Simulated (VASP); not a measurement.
WS2: single point with PBEsol+D3(BJ)

The system is WS2.

```
W S
1.0
     3.17688    0.00000    0.00000
    -1.58844    2.75126    0.00000
     0.00000    0.00000   11.63574
W S
2 4
Cartesian
  0.0000 1.8342 8.7268
  1.5884 0.9171 2.9090
  0.0000 1.8342 1.3615
  1.5884 0.9171 7.1792
  0.0000 1.8342 4.4565
  1.5884 0.9171 10.2743
```

This cell differs from its parent crystal: biaxial strain in the a-b plane: +2.0 %.

```yaml
Program: VASP 6.6.1
Task: single point
Functional: PBEsol
Dispersion: D3(BJ)
Potentials_or_basis: VASP PAW PBE potentials, release 64 (W_sv, S)
Cutoff: 520 eV
k_mesh: 12 × 12 × 4
Occupations: gaussian, width 0.02 eV
Spin: no spin polarisation
```

The pressure is -3.6 GPa. The largest force is 0.036 eV/Å, the band gap on the k mesh is 0.66 eV (least direct gap 1.64 eV) and the dispersion energy per atom is -0.405 eV.

Forces in eV/Å, atoms in the order of the input:
```
W    0.000  0.000  0.000
W    0.000  0.000  0.000
S    0.000  0.000 -0.036
S    0.000  0.000 -0.036
S    0.000  0.000  0.036
S    0.000  0.000  0.036
```

Stress tensor (GPa, compression positive):
```
-5.85  0.00  0.00
 0.00 -5.85  0.00
 0.00  0.00  0.86
```

Levels at points of the mesh, in eV from the valence-band top:
| k point | band 23 | band 24 | band 25 | band 26 | band 27 | band 28 | band 29 | band 30 |
| --- | --- | --- | --- | --- | --- | --- | --- | --- |
| (0.00, 0.00, 0.00) | -2.59 | -1.39 | -1.15 | 0.00 | 1.93 | 1.93 | 1.94 | 1.94 |
| (0.50, 0.00, 0.00) | -2.48 | -2.13 | -2.10 | -1.75 | 1.87 | 1.95 | 2.21 | 2.53 |
| (0.00, 0.00, 0.50) | -2.65 | -2.65 | -0.25 | -0.25 | 1.91 | 1.91 | 1.91 | 1.91 |
| (0.50, 0.00, 0.50) | -2.29 | -2.29 | -1.89 | -1.89 | 1.90 | 1.90 | 2.41 | 2.41 |

Run time: 3.5 min on 1 thread of AMD EPYC 7R13 Processor (Zen 3), on a shared host, peak memory 0.32 GiB.

Caveat: the cell differs from its parent crystal (biaxial strain in the a-b plane: +2.0 %); the stress differs along the axes, from -6 to 1 GPa; the PAW data sets were made with another functional, which shifts forces and pressure a little; spin-orbit coupling is left out, which moves the levels of the heavy elements. A k mesh can miss the band edges.
